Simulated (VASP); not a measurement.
A run of VASP 6.6.1:

Contents of INCAR:

```
  PREC = Accurate
  ENCUT = 600
  EDIFF = 1E-6
  ISMEAR = 0
  SIGMA = 0.15
  LREAL = F
  LASPH = T
  NELM = 120
  ALGO = Normal
  ISIF = 2
  LWAVE = F
  LCHARG = T
  GGA = PE
  LELF = T
  LVHAR = T
  NBANDS = 16
  GGA_COMPAT = F
```

Contents of KPOINTS:

```
regular mesh
0
Gamma
  4 4 2
```

POSCAR

```
MgSe
1.0
    3.8858187631      0.0000000000      0.0000000000
   -1.9429093815      3.3652177633      0.0000000000
    0.0000000000      0.0000000000      6.4579579916
Mg Se
2 2
Direct
    0.0000000000      0.0000000000      0.0000000000
    0.0000000000      0.0000000000      0.5000000000
    0.3333333333      0.6666666667      0.2500000000
    0.6666666667      0.3333333333      0.7500000000
```

Potentials or basis: VASP PAW PBE potentials, release 64 (Mg, Se).

Command:

```console
$ cat potpaw_PBE.64/Mg/POTCAR potpaw_PBE.64/Se/POTCAR > POTCAR
$ mpirun -np 1 vasp_std > vasp.out
```

Hardware: 1 thread of Intel(R) Xeon(R) Platinum 8259CL CPU @ 2.50GHz (Skylake/Cascade Lake), with other jobs on the host.

Q: How long does it take, and how much memory?

A: Wall time 17 s on 1 thread of Intel(R) Xeon(R) Platinum 8259CL CPU @ 2.50GHz (Skylake/Cascade Lake) (shared host), peak memory 0.22 GiB. Counts: scf iterations 12, k points 8.
